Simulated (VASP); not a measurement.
## GaAs: single point with r2SCAN

The system is GaAs.

```xyz
2
Lattice="0.0000 2.8265 2.8265 2.8265 0.0000 2.8265 2.8265 2.8265 0.0000" Properties=species:S:1:pos:R:3 pbc="T T T"
Ga    0.0000    0.0000    0.0000
As    1.4132    1.4132    1.4132
```

| Property | Result |
| --- | --- |
| Program | VASP 6.6.1 |
| Task | single point |
| Functional | r2SCAN |
| Potentials or basis | VASP PAW PBE potentials, release 64 (Ga_d, As) |
| Cutoff | 550 eV |
| k mesh | 6 × 6 × 6 |
| Occupations | gaussian, width 0.1 eV |
| Spin | no spin polarisation |

| Quantity | Value |
| --- | --- |
| Pressure | 0.6 GPa |
| Band gap on the k mesh | 1.00 eV |

Levels at points of the mesh, in eV from the valence-band top:
| k point | band 6 | band 7 | band 8 | band 9 | band 10 | band 11 | band 12 | band 13 |
| --- | --- | --- | --- | --- | --- | --- | --- | --- |
| (0.00, 0.00, 0.00) | -13.21 | 0.00 | 0.00 | 0.00 | 1.00 | 4.04 | 4.04 | 4.04 |
| (0.50, 0.00, 0.00) | -11.36 | -6.82 | -1.19 | -1.19 | 1.36 | 4.98 | 4.98 | 8.29 |
| (0.50, 0.50, 0.00) | -10.58 | -7.00 | -2.78 | -2.78 | 1.75 | 1.95 | 10.86 | 10.86 |

Wall time 42 s on 1 thread of Intel(R) Xeon(R) Processor (Emerald Rapids), with other jobs on the host, peak memory 0.18 GiB.

Caveat: the PAW data sets were made with another functional, which shifts forces and pressure a little. A k mesh can miss the band edges.
